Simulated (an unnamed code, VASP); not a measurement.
# Two plane-wave programs on Si2Ni

File INCAR:

```
SYSTEM = Si2Ni
ALGO = Normal
EDIFF = 1E-7
EDIFFG = -0.01
ENCUT = 690
GGA = PE
GGA_COMPAT = .False.
IBRION = 2
ISIF = 3
ISMEAR = -1
ISPIN = 2
LASPH = .True.
LCHARG = .False.
LDAU = .True.
LDAUJ = 0 0
LDAUL = 2 -1
LDAUPRINT = 1
LDAUTYPE = 2
LDAUU = 3 0
LMAXMIX = 4
LORBIT = 11
LREAL = .False.
LWAVE = .False.
MAGMOM = 1 0 0
NELM = 200
NELMIN = 4
NSW = 60
PREC = Accurate
SIGMA = 0.05
```

KPOINTS

```
k-points
0
Gamma
  9 9 9
  0 0 0
```

Contents of POSCAR:

```
Si2Ni
1.0
    0.0000000000      2.7030000000      2.7030000000
    2.7030000000      0.0000000000      2.7030000000
    2.7030000000      2.7030000000      0.0000000000
Ni Si
1 2
Direct
    0.0000000000      0.0000000000      0.0000000000
    0.7500000000      0.7500000000      0.7500000000
    0.2500000000      0.2500000000      0.2500000000
```

input.yaml

```yaml
crystal:
  lattice:
    - [0.0, 2.703, 2.703]
    - [2.703, 0.0, 2.703]
    - [2.703, 2.703, 0.0]
  atoms:
    - { symbol: Ni, position: [0.0, 0.0, 0.0], spin: 1.0 }
    - { symbol: Si, position: [0.75, 0.75, 0.75] }
    - { symbol: Si, position: [0.25, 0.25, 0.25] }
hamiltonian:
  xc: pbe
  pseudopotentials: { kind: paw }
  hubbard: { sites: [{ species: Ni, l: d, u_eff: 3.0 }] }
magnetization:
  spin_polarized: true
kpoints:
  mp_grid: { grid: [9, 9, 9] }
scf:
  occupations: { method: fermi_dirac, width: 0.05 }
output:
  forces: true
  stress: true
  eigenvalues: true
  write_density: true
  write_potential: true
  elf: true
  volumetric_format: npy
relax:
  f_tol: 0.01
  max_steps: 40
  cell: { stress_tol: 0.05 }
```

Alike in both runs: task relaxation of cell and atoms; functional PBE; k mesh 9 × 9 × 9; occupations fermi-dirac, width 0.05 eV; collinear spin; Hubbard terms Ni d U = 3.0 eV.

|  | VASP | unnamed code |
| --- | --- | --- |
| version | VASP 6.6.1 | unnamed code |
| potentials or method | VASP PAW PBE potentials, release 64 (Ni_sv_GW, Si) | unnamed-code PAW |
| plane-wave cutoff (eV) | 690 | 420 |
| valence electrons in the cell | 26 | 26 |

|  | VASP | unnamed code | unnamed code less VASP |
| --- | --- | --- | --- |
| gap on the k mesh at the Fermi level, each at its own relaxed structure (eV) | none | none | - |
| net moment per atom (μB) | 0.00 | 0.00 | 0.000 |
| relaxed volume (Å³/atom) | 13.43 | 13.48 | +0.051 |
| relaxed length of the cell vector where the two differ most in proportion (Å) | 3.848 | 3.853 | +0.0049 |

The programs project onto different local orbitals, so the same U acts differently, and such runs can settle in different states. A gap of «none» marks a metal or a gap that the smearing closes.

Noted on the unnamed code's run: the magnetic or orbital state may not be the lowest; the plane-wave basis is chosen anew once the cell has moved, so the energies of steps on either side of that aren't comparable.

Time and hardware:

|  | VASP | unnamed code |
| --- | --- | --- |
| wall time | not given | 18 s |
| run on | 1 core | 2 threads |
| processor | Intel Xeon Platinum 8488C (Sapphire Rapids) | Arm Neoverse V1 |
| launch command | `mpirun -np 1 vasp_std > vasp.out` | `dft run input.yaml --threads 2 --pin off --max-ram 5632MiB --backend cpu --events-out ev --progress --plain --runs-dir out` |

Each run was timed once on a shared host, so it is rough. The unnamed code's time covers its whole relaxation, of 6 steps. The unnamed code was a development build.
